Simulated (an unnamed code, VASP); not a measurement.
## Two plane-wave programs on HfO2

File INCAR:

```
ALGO = Normal
EDIFF = 1E-6
EDIFFG = -0.005
ENCUT = 600
GGA = PS
IBRION = 2
ISIF = 3
ISMEAR = 0
LASPH = T
LCHARG = F
LREAL = F
LWAVE = F
NELM = 60
NSW = 100
PREC = Accurate
SIGMA = 0.02
```

The input KPOINTS:

```
k-points
0
Gamma
  6 6 6
```

The input POSCAR:

```
HfO2
1.0
    3.5580193300      0.0000000000      0.0000000000
    0.0000000000      3.5580193300      0.0000000000
    0.0000000000      0.0000000000      5.1718612100
Hf O
2 4
Direct
    0.5000000000      0.5000000000      0.5000000000
    0.0000000000      0.0000000000      0.0000000000
    0.0000000000      0.5000000000      0.6972078800
    0.5000000000      0.0000000000      0.8027921200
    0.5000000000      0.0000000000      0.3027921200
    0.0000000000      0.5000000000      0.1972078800
```

Input for the unnamed code:

```yaml
crystal:
  lattice:
    - [3.55801933, 0.0, 0.0]
    - [0.0, 3.55801933, 0.0]
    - [0.0, 0.0, 5.17186121]
  atoms:
    - { symbol: Hf, position: [0.5, 0.5, 0.5] }
    - { symbol: Hf, position: [0.0, 0.0, 0.0] }
    - { symbol: O, position: [0.0, 0.5, 0.69720788] }
    - { symbol: O, position: [0.5, 0.0, 0.80279212] }
    - { symbol: O, position: [0.5, 0.0, 0.30279212] }
    - { symbol: O, position: [0.0, 0.5, 0.19720788] }
basis:
  ecutwfc: 420
kpoints:
  mp_grid: { grid: [6, 6, 6] }
hamiltonian:
  xc: pbesol
scf:
  occupations: { method: gaussian, width: 0.02 }
output:
  forces: true
  stress: true
  eigenvalues: true
  write_density: true
  write_potential: true
  elf: true
  volumetric_format: npy
relax:
  adjacent_minimum: "off"
  f_tol: 0.005
  max_steps: 80
  cell: { stress_tol: 0.05 }
```

Alike in both runs: task relaxation of cell and atoms; functional PBEsol; k mesh 6 × 6 × 6; occupations gaussian, width 0.02 eV; no spin polarisation.

|  | VASP | unnamed code |
| --- | --- | --- |
| version | VASP 6.6.1 | unnamed code |
| potentials or method | VASP PAW PBE potentials, release 64 (Hf_pv, O) | scalar-relativistic, plane waves, PAW |
| plane-wave cutoff (eV) | 600 | 420 |
| valence electrons in the cell | 44 | 76 |

```tsv
	VASP	unnamed code	unnamed code less VASP
gap on the k mesh at the Fermi level, each at its own relaxed structure (eV)	4.59	4.57	-0.016
relaxed volume (Å³/atom)	10.78	10.96	+0.177
relaxed length of the cell vector where the two differ most in proportion (Å)	5.129	5.166	+0.0371
```

VASP's potentials were made for PBE, not for PBEsol. VASP's potentials hold 44 valence electrons a cell and the unnamed code's 76, so a difference there can come from the potentials and not from the codes.

Neither program's run includes spin-orbit coupling.

How long it took:

|  | unnamed code | VASP |
| --- | --- | --- |
| wall time | 33 s | not given |
| run on | 1 thread | 1 core |
| processor | Intel Xeon 6975P-C (Granite Rapids) | AMD EPYC 9R45 (Zen 5) |
| launch command | `dft run input.yaml --threads 1 --pin off --max-ram 3072MiB --backend cpu --events-out ev --progress --plain --runs-dir out` | `mpirun -np 1 vasp_std > vasp.out` |

Each run was timed once on a host shared with other jobs, which can slow it. The unnamed code's time covers its whole relaxation, of 8 steps. The unnamed code was a development build.
